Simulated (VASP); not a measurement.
Crystal: TiW3Se.

```xyz
5
Lattice="4.4429 0.0000 0.0000 0.0000 4.4429 0.0000 0.0000 0.0000 4.4429" Properties=species:S:1:pos:R:3 pbc="T T T"
Ti    0.0000    0.0000    0.0000
W     0.0000    2.2214    2.2214
W     2.2214    0.0000    2.2214
W     2.2214    2.2214    0.0000
Se    2.2214    2.2214    2.2214
```

The cell was generated, and may not be a known phase.

* Program: VASP 6.6.1
* Task: relaxation of cell and atoms
* Functional: PBE
* Potentials or basis: VASP PAW PBE potentials, release 64 (Ti_sv, W_sv, Se)
* Cutoff: 500 eV
* k mesh: 4 × 4 × 4
* Occupations: gaussian, width 0.1 eV
* Spin: collinear spin
* Starting moments: [1.0, 0.0, 0.0, 0.0, 0.0] μB

At the start: pressure 20.8 GPa; volume 17.54 Å³/atom.

**Question.** Where does the relaxation end?

**Answer.** Over 4 steps the energy falls by 103.5 meV/atom and the volume is 19.30 Å³/atom (+10.0 %); space group Pm-3m (No. 221, to 0.1 Å) before and after; moment 0.00 μB per cell.

Step by step:
| step | energy change (eV) | largest force (eV/Å) | pressure (GPa) | volume (Å³) |
| --- | --- | --- | --- | --- |
| 1 | 0.0000 | 0.0000 | 20.77 | 87.70 |
| 2 | 1.5773 | 0.0000 | -23.30 | 119.83 |
| 3 | -0.5149 | 0.0000 | -1.28 | 97.12 |
| 4 | -0.5177 | 0.0000 | -0.16 | 96.50 |

Final structure:
```
Ti W Se
1.0
     4.58680    0.00000    0.00000
     0.00000    4.58680    0.00000
     0.00000    0.00000    4.58680
Ti W Se
1 3 1
Direct
  0.00000 0.00000 0.00000
  0.00000 0.50000 0.50000
  0.50000 0.00000 0.50000
  0.50000 0.50000 0.00000
  0.50000 0.50000 0.50000
```

Cost: the PBE cell relaxation behind this (5 atoms in its input) needed 6.7 min (wall time) on one MPI rank of virtual AMD Turin. The command was `mpirun -np 1 vasp_std > vasp.out`. The host was shared with other jobs.
